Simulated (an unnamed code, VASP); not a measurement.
**TaN: VASP beside the unnamed code**

```
Ta N
1.0
     2.18784    2.18784    0.00000
    -2.18784    2.18784    0.00000
     0.00000    0.00000    4.44132
Ta N
2 2
Direct
  0.50000 0.50000 0.00000
  0.00000 0.00000 0.50000
  0.00000 0.00000 0.00000
  0.50000 0.50000 0.50000
```

Change from the starting cell: strain along c alone, the other axes held, atoms relaxed: +1.5 %.

Alike in both runs: task single point; functional PBEsol; k mesh 16 × 16 × 12; occupations gaussian, width 0.1 eV; no spin polarisation.

```csv
,VASP,unnamed code
version,VASP 6.6.1,unnamed code
potentials or method,"VASP PAW PBE potentials, release 64 (Ta_pv, N)","scalar-relativistic, plane waves, PAW"
plane-wave cutoff (eV),520,420
valence electrons in the cell,32,36
```

The unnamed code gave:

| Property | Result |
| --- | --- |
| gap on the k mesh at the Fermi level (eV) | none |
| pressure (GPa) | -5.0 |
| traceless stress, the component that is largest in VASP (GPa) | -4.99 |

Q: Estimate VASP's values.

A: gap on the k mesh at the Fermi level (eV): none; pressure (GPa): -4.1; traceless stress, the component that is largest in VASP (GPa): -5.01.

VASP's potentials were made for PBE, not for PBEsol. A gap of «none» marks a metal or a gap that the smearing closes. VASP's potentials hold 32 valence electrons a cell and the unnamed code's 36, so a difference there can come from the potentials and not from the codes.

Neither program's run includes spin-orbit coupling.

How long it took:

- unnamed code: 14 s of wall time on 1 thread of an Intel Xeon 6975P-C (Granite Rapids), started by `dft run input.yaml --threads 1 --pin off --max-ram 2560MiB --backend cpu --events-out ev --progress --plain --runs-dir out`.

Each time is that of a single run on a host shared with other jobs, which can slow it. A time includes anything else that the run computed. The unnamed code was a development build. These times show the scale of the cost.
